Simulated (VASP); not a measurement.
# Rh12C in VASP: relaxation of the atoms with PBE

Aim: the relaxation of the atoms of Rh12C with PBE.

Program: VASP 6.6.1. These are calculated values, not measurements. Logs are shortened: lines on timing, memory, paths and dates and some standing lists are left out, and cuts for length are marked.

### Step 1. The cell of the first run

The cell holds a slab with vacuum, 13 atoms: a = 5.417 Å, b = 5.417 Å, c = 19.174 Å, α = 90.00°, β = 90.00°, γ = 90.00°.

### Step 2. Relaxation of the atoms, PBE

INCAR

```
ALGO     = Normal         # electronic algorithm
DIPOL    = 0.5 0.5 0.314
EDIFF    = 1E-7           # SCF threshold, eV
EDIFFG   = -0.025         # ionic threshold
ENCUT    = 520            # plane-wave cutoff, eV
GGA      = PE             # functional
GGA_COMPAT= False        
IBRION   = 2              # ionic algorithm
IDIPOL   = 3            
ISIF     = 2              # what is computed and relaxed
ISMEAR   = 0              # smearing method
KPAR     = 4            
LASPH    = True           # aspherical terms in the spheres
LCHARG   = False          # write CHGCAR
LDIPOL   = True         
LREAL    = False          # projectors in reciprocal space
LWAVE    = False          # write WAVECAR
NELM     = 120            # most SCF steps
NELMDL   = -8           
NELMIN   = 4            
NSW      = 36             # ionic steps
PREC     = Accurate       # precision mode
SIGMA    = 0.1            # smearing width, eV
```

KPOINTS

```
k-points
0
Gamma
  5 5 1
```

POSCAR

```
Rh12C
1.0
    5.4165863251      0.0000000000      0.0000000000
    0.0000000000      5.4165863251      0.0000000000
    0.0000000000      0.0000000000     19.1737394690
Rh C
12 1
Selective dynamics
Direct
    0.2500000000      0.2500000000      0.2086186686  F F F
    0.2500000000      0.7500000000      0.2086186686  F F F
    0.7500000000      0.2500000000      0.2086186686  F F F
    0.7500000000      0.7500000000      0.2086186686  F F F
    0.0000000000      0.0000000000      0.3044995961  F F F
    0.0000000000      0.5000000000      0.3044995961  F F F
    0.5000000000      0.0000000000      0.3044995961  F F F
    0.5000000000      0.5000000000      0.3044995961  F F F
    0.2500000000      0.2500000000      0.4002213278  F F F
    0.2500000000      0.7500000000      0.4002213278  F F F
    0.7500000000      0.2500000000      0.4002213278  F F F
    0.7500000000      0.7500000000      0.4002213278  F F F
    0.5000000000      0.5000000000      0.4294279414  F F T
```

Potentials or basis: VASP PAW PBE potentials, release 64 (Rh_pv, C).

On the command line:

```
$ cat potpaw_PBE.64/Rh_pv/POTCAR potpaw_PBE.64/C/POTCAR > POTCAR
$ mpirun -np 4 vasp_std > vasp.out
```

OUTCAR:

```text
EDIFF = 1E-7
   EDIFFG = -0.025
   ENCUT = 520
   GGA = PE
   IBRION = 2
   ISIF = 2
   ISMEAR = 0
   LASPH = True
   LREAL = False
   NELM = 120
   NELMDL = -8
   NELMIN = 4
   NSW = 36
   PREC = Accurate

 ion  position               nearest neighbor table
   1  0.250  0.250  0.209-   5 2.65   6 2.65   7 2.65   8 2.65   2 2.71   3 2.71   2 2.71   3 2.71

   2  0.250  0.750  0.209-   5 2.65   6 2.65   7 2.65   8 2.65   1 2.71   4 2.71   1 2.71   4 2.71

   3  0.750  0.250  0.209-   5 2.65   6 2.65   7 2.65   8 2.65   1 2.71   4 2.71   4 2.71   1 2.71

   4  0.750  0.750  0.209-   5 2.65   6 2.65   7 2.65   8 2.65   2 2.71   3 2.71   3 2.71   2 2.71

   5  0.000  0.000  0.304-   9 2.65  10 2.65  11 2.65  12 2.65   1 2.65   2 2.65   3 2.65   4 2.65
                             6 2.71   7 2.71   6 2.71   7 2.71
   6  0.000  0.500  0.304-   9 2.65  10 2.65  11 2.65  12 2.65   1 2.65   2 2.65   3 2.65   4 2.65
                             5 2.71   8 2.71   5 2.71   8 2.71
   7  0.500  0.000  0.304-   9 2.65  10 2.65  11 2.65  12 2.65   1 2.65   2 2.65   3 2.65   4 2.65
                             5 2.71   8 2.71   8 2.71   5 2.71
   8  0.500  0.500  0.304-  13 2.40  10 2.65  11 2.65  12 2.65   9 2.65   2 2.65   3 2.65   4 2.65
                             1 2.65   7 2.71   6 2.71   7 2.71   6 2.71
   9  0.250  0.250  0.400-  13 2.00   6 2.65   7 2.65   8 2.65   5 2.65  11 2.71  10 2.71  10 2.71
                            11 2.71
  10  0.250  0.750  0.400-  13 2.00   6 2.65   7 2.65   8 2.65   5 2.65  12 2.71   9 2.71   9 2.71
                            12 2.71
  11  0.750  0.250  0.400-  13 2.00   6 2.65   7 2.65   8 2.65   5 2.65  12 2.71   9 2.71  12 2.71
                             9 2.71
  12  0.750  0.750  0.400-  13 2.00   6 2.65   7 2.65   8 2.65   5 2.65  11 2.71  10 2.71  11 2.71
                            10 2.71
  13  0.500  0.500  0.429-   9 2.00  10 2.00  11 2.00  12 2.00   8 2.40

  LATTYP: Found a simple tetragonal cell.
 ALAT       =     5.4165863251
 C/A-ratio  =     3.5398197902

  Lattice vectors:

 A1 = (   5.4165863251,   0.0000000000,   0.0000000000)
 A2 = (   0.0000000000,   5.4165863251,   0.0000000000)
 A3 = (   0.0000000000,   0.0000000000,  19.1737394690)

Analysis of symmetry for initial positions (statically):
=====================================================================
 Subroutine PRICEL returns:
 Original cell was already a primitive cell.

 Routine SETGRP: Setting up the symmetry group for a
 simple tetragonal supercell.

 Subroutine GETGRP returns: Found  8 space group operations
 (whereof  8 operations were pure point group operations)
 out of a pool of 16 trial point group operations.

The static configuration has the point symmetry C_4v.

Analysis of symmetry for dynamics (positions and initial velocities):
=====================================================================
 Subroutine PRICEL returns:
 Original cell was already a primitive cell.

 Routine SETGRP: Setting up the symmetry group for a
 simple tetragonal supercell.

 Subroutine GETGRP returns: Found  8 space group operations
 (whereof  8 operations were pure point group operations)
 out of a pool of 16 trial point group operations.

The dynamic configuration has the point symmetry C_4v.

Analysis of constrained symmetry for selective dynamics:
=====================================================================
 Subroutine PRICEL returns:
 Original cell was already a primitive cell.

 Routine SETGRP: Setting up the symmetry group for a
 simple tetragonal supercell.

 Subroutine GETGRP returns: Found  8 space group operations
 (whereof  8 operations were pure point group operations)
 out of a pool of 16 trial point group operations.

The constrained configuration has the point symmetry C_4v.

 Subroutine INISYM returns: Found  8 space group operations
 (whereof  8 operations are pure point group operations),
 and found     1 'primitive' translations

----------------------------------------------------------------------------------------

                                     Primitive cell

  volume of cell :     562.5462

  direct lattice vectors                    reciprocal lattice vectors
     5.416586325  0.000000000  0.000000000     0.184618123  0.000000000  0.000000000
     0.000000000  5.416586325  0.000000000     0.000000000  0.184618123  0.000000000
     0.000000000  0.000000000 19.173739469     0.000000000  0.000000000  0.052154667

[... 47 lines left out ...]
     0.000000000  0.000000000  0.052154667     0.000000000  0.000000000  1.000000000

  Length of vectors
     0.036923625  0.036923625  0.052154667

  Shift w.r.t. Gamma in fractional coordinates (k-lattice)
     0.000000000  0.000000000  0.000000000

 Subroutine IBZKPT returns following result:
 ===========================================

 Found      6 irreducible k-points:

 Following reciprocal coordinates:
            Coordinates               Weight
  0.000000  0.000000  0.000000      1.000000
  0.200000  0.000000  0.000000      4.000000
  0.400000  0.000000  0.000000      4.000000
  0.200000  0.200000  0.000000      4.000000
  0.400000  0.200000  0.000000      8.000000
  0.400000  0.400000  0.000000      4.000000
   k-points           NKPTS =      6   k-points in BZ     NKDIM =      6   number of bands    NBANDS=    110
   number of dos      NEDOS =    301   number of ions     NIONS =     13
   total plane-waves  NPLWV = 230400
   dimension x,y,z NGX =    40 NGY =   40 NGZ =  144
   dimension x,y,z NGXF=    80 NGYF=   80 NGZF=  288
   ions per type =              12   1
   NGX,Y,Z   is equivalent  to a cutoff of  12.28, 12.28, 12.49 a.u.
   NGXF,Y,Z  is equivalent  to a cutoff of  24.55, 24.55, 24.97 a.u.
 SYSTEM =  unknown system
   PREC   = accura    normal or accurate (medium, high low for compatibility)
   ISTART =      0    job   : 0-new  1-cont  2-samecut
   ICHARG =      2    charge: 1-file 2-atom 10-const
   ISPIN  =      1    spin polarized calculation?
   LNONCOLLINEAR =      F non collinear calculations
   LSORBIT =      F    spin-orbit coupling
   LASPH  =      T    aspherical Exc in radial PAW
   ENCUT  =  520.0 eV  38.22 Ry    6.18 a.u.  10.07 10.07 35.65*2*pi/ulx,y,z
   NELM   =    120;   NELMIN=  4; NELMDL= -8     # of ELM steps
   EDIFF  = 0.1E-06   stopping-criterion for ELM
   LREAL  =      F    real-space projection
   EDIFFG = -.3E-01   stopping-criterion for IOM
   NSW    =     36    number of steps for IOM
   IBRION =      2    ionic relax: 0-MD 1-quasi-New 2-CG
   NFREE  =      1    steps in history (QN), initial steepest desc. (CG)
   ISIF   =      2    stress and relaxation
   ISYM   =      2    0-nonsym 1-usesym 2-fastsym
   POTIM  = 0.5000    time-step for ionic-motion
   TEBEG  =    0.0;   TEEND  =   0.0 temperature during run
   PSTRESS=    0.0 pullay stress
   NELECT =     184.0000    total number of electrons
   NUPDOWN=      -1.0000    fix difference up-down
   EMIN   =  10.00;   EMAX   =-10.00  energy-range for DOS
   EFERMI =   0.00;   METHOD = LEGACY
   ISMEAR =     0;   SIGMA  =   0.10  broadening in eV -4-tet -1-fermi 0-gaus
   EFERMI_NEDOS =   21; number of points for ismear=-14 and -15
   IALGO  =     38    algorithm
   IMIX   =      4    mixing-type and parameters
     AMIX     =   0.40;   BMIX     =  1.00
     AMIX_MAG =   1.60;   BMIX_MAG =  1.00
  volume/ion in A,a.u.               =      43.27       292.02
  Fermi-wavevector in a.u.,A,eV,Ry     =   1.127963  2.131540 17.310689  1.272300
  Thomas-Fermi vector in A             =   2.264651
   LORBIT       =      0    0 simple, 1 ext, 2 COOP (PROOUT), +10 PAW based schemes
   GGA     = PE    functional components
   LHFCALC =     F    Hartree Fock is set to
   AEXX    =    0.0000 exact exchange contribution
   IVDW    =     0    specifies the selected vdW correction
   LEPSILON=     F    determine dielectric tensor
   LRPA    =     F    only Hartree local field effects (RPA)
 conjugate gradient relaxation of ions
 non-spin polarized calculation
 Gauss-broadening in eV      SIGMA  =   0.10
  energy-cutoff  :      520.00
  volume of cell :      562.55
 maximum number of plane-waves:     15180
   NGX = 21   NGY = 21   NGZ = 71

 dipolmoment           0.000000      0.000000     -0.090372 electrons x Angstroem

--------------------------------------- Ionic step        1  -------------------------------------------

 number of electron     184.0000093 magnetization

 Free energy of the ion-electron system (eV)
  ---------------------------------------------------
  ext. energy  EPLUGINS =         0.00000000
  ---------------------------------------------------
  free energy    TOTEN  =       -87.87506861 eV

  energy without entropy =      -87.77381711  energy(sigma->0) =      -87.82444286

------------------------ aborting loop because EDIFF is reached ----------------------------------------

  FORCE on cell =-STRESS in cart. coord.  units (eV):
  Direction    XX          YY          ZZ          XY          YZ          ZX
  --------------------------------------------------------------------------------------
  -------------------------------------------------------------------------------------
  Total       -3.2577820     -3.2577820      5.1617021      0.0000000      0.0000000      0.0000000
  in kB       -9.2784288     -9.2784288     14.7009487      0.0000000      0.0000000      0.0000000
  external PRESSURE =      -1.2853030 kB  Pullay stress =       0.0000000 kB
[... 128 lines left out ...]
--------------------------------------- Ionic step        4  -------------------------------------------

 number of electron     184.0000093 magnetization

 dipolmoment           0.000000      0.000000      0.049914 electrons x Angstroem

 Free energy of the ion-electron system (eV)
  ---------------------------------------------------
  ext. energy  EPLUGINS =         0.00000000
  ---------------------------------------------------
  free energy    TOTEN  =       -87.87670186 eV

  energy without entropy =      -87.77386768  energy(sigma->0) =      -87.82528477

 E-fermi :  -0.0107     XC(G=0):  -5.2215

 val. band max:       -0.0239896937   @ k =   0.4000   0.2000   0.0000
 cond. band min:       0.0030737607   @ k =   0.4000   0.4000   0.0000
 fundamental gap:      0.0270634544
 Fermi energy:        -0.0106866654

 k-point     1 :       0.0000    0.0000    0.0000
  band No.  band energies     occupation
      1     -47.0769      2.00000
      2     -47.0669      2.00000
      3     -47.0669      2.00000
      4     -47.0147      2.00000
      5     -47.0147      2.00000
      6     -46.9448      2.00000
[... 631 lines left out ...]
    103       1.3612      0.00000
    104       2.0079      0.00000
 [bands above 104 left out]

------------------------ aborting loop because EDIFF is reached ----------------------------------------

 vacuum level on the upper side and lower side of the slab       (xc-potential included)         0.143        -0.157

  FORCE on cell =-STRESS in cart. coord.  units (eV):
  Direction    XX          YY          ZZ          XY          YZ          ZX
  --------------------------------------------------------------------------------------
  -------------------------------------------------------------------------------------
  Total       -2.7627939     -2.7627939      5.3313567      0.0000000      0.0000000      0.0000000
  in kB       -7.8686624     -7.8686624     15.1841387      0.0000000      0.0000000      0.0000000
  external PRESSURE =      -0.1843954 kB  Pullay stress =       0.0000000 kB
[... 28 lines left out ...]
  FREE ENERGIE OF THE ION-ELECTRON SYSTEM (eV)
  ---------------------------------------------------
  free  energy   TOTEN  =       -87.8767018557 eV

  energy  without entropy=      -87.7738676768  energy(sigma->0) =      -87.82528477

 reached required accuracy - stopping structural energy minimisation

 vacuum level on the upper side and lower side of the slab         5.330         5.022
```

Wall time 17 min (4 MPI ranks of Intel Xeon Platinum 8488C (Sapphire Rapids), shared host); peak memory 0.71 GiB.

Results:

| Property | Result |
| --- | --- |
| Free energy | -87.8767 eV |
| Energy gained by relaxing | 0.1 meV/atom |
| Ionic steps | 4 |
| Band gap on the k mesh | zero (bands 92 and 93 overlap by 0.57 eV) |

The path:
```
step  energy change (eV)  largest force on free atoms (eV/Å)  pressure (GPa)
   1              0.0000                              0.1151           -0.13
   2             -0.0006                              0.0917           -0.11
   3             -0.0015                              0.0303           -0.05
   4             -0.0016                              0.0004           -0.02
```

Final structure:
```
Rh C
1.0
     5.41659    0.00000    0.00000
     0.00000    5.41659    0.00000
     0.00000    0.00000   19.17374
Rh C
12 1
Direct
  0.25000 0.25000 0.20862
  0.25000 0.75000 0.20862
  0.75000 0.25000 0.20862
  0.75000 0.75000 0.20862
  0.00000 0.00000 0.30450
  0.00000 0.50000 0.30450
  0.50000 0.00000 0.30450
  0.50000 0.50000 0.30450
  0.25000 0.25000 0.40022
  0.25000 0.75000 0.40022
  0.75000 0.25000 0.40022
  0.75000 0.75000 0.40022
  0.50000 0.50000 0.42794
```

The gap in the log of VASP goes by the Fermi energy; the results here count the filled bands.